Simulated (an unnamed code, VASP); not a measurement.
# C: VASP beside the unnamed code

File INCAR:

```
SYSTEM = C
PREC = Accurate
ENCUT = 600
EDIFF = 1E-7
ISMEAR = -1
SIGMA = 0.05
LREAL = .False.
LASPH = .True.
NELM = 120
ALGO = Normal
ISIF = 3
LWAVE = .False.
LCHARG = .False.
GGA = PE
IBRION = 2
NSW = 60
EDIFFG = -0.005
GGA_COMPAT = .False.
NELMIN = 4
```

The input KPOINTS:

```
regular mesh
0
Gamma
  25 25 25
  0 0 0
```

POSCAR

```
C
1.0
    0.0000000000      1.4812480342      1.4812480342
    1.4812480342      0.0000000000      1.4812480342
    1.4812480342      1.4812480342      0.0000000000
C
1
Direct
    0.0000000000      0.0000000000      0.0000000000
```

Input for the unnamed code:

```yaml
crystal:
  lattice:
    - [0.0, 1.4812480342, 1.4812480342]
    - [1.4812480342, 0.0, 1.4812480342]
    - [1.4812480342, 1.4812480342, 0.0]
  atoms:
    - { symbol: C, position: [0.0, 0.0, 0.0] }
kpoints:
  mp_grid: { grid: [25, 25, 25] }
scf:
  occupations: { method: fermi_dirac, width: 0.05 }
hamiltonian:
  xc: pbe
  pseudopotentials: { kind: paw }
output:
  forces: true
  stress: true
  write_density: true
  write_potential: true
  elf: true
  volumetric_format: npy
relax:
  f_tol: 0.005
  max_steps: 40
  cell: {}
```

Alike in both runs: task relaxation of cell and atoms; functional PBE; k mesh 25 × 25 × 25; occupations fermi-dirac, width 0.05 eV; no spin polarisation.

```csv
,VASP,unnamed code
version,VASP 6.6.1,unnamed code
potentials or method,"VASP PAW PBE potentials, release 64 (C)","PAW with the unnamed code's default frozen-core files, scalar-relativistic"
plane-wave cutoff (eV),600,420
valence electrons in the cell,4,4
```

```tsv
	VASP	unnamed code	unnamed code less VASP
relaxed volume (Å³/atom)	7.33	7.33	+0.001
relaxed length of the cell vector where the two differ most in proportion (Å)	2.180	2.180	+0.0001
```

How long it took:

|  | VASP | unnamed code |
| --- | --- | --- |
| wall time | not given | 15 s |
| run on | 1 core | 1 thread |
| processor | Intel Xeon 8481C | Arm Neoverse V1 |
| launch command | `mpirun -np 1 vasp_std > vasp.out` | `dft run input.yaml --threads 1 --pin off --max-ram 3584MiB --backend cpu --events-out ev --progress --plain --runs-dir out` |

Each run was timed once on a shared host, so it is rough. The unnamed code's time covers its whole relaxation, of 9 steps. The unnamed code was a development build.
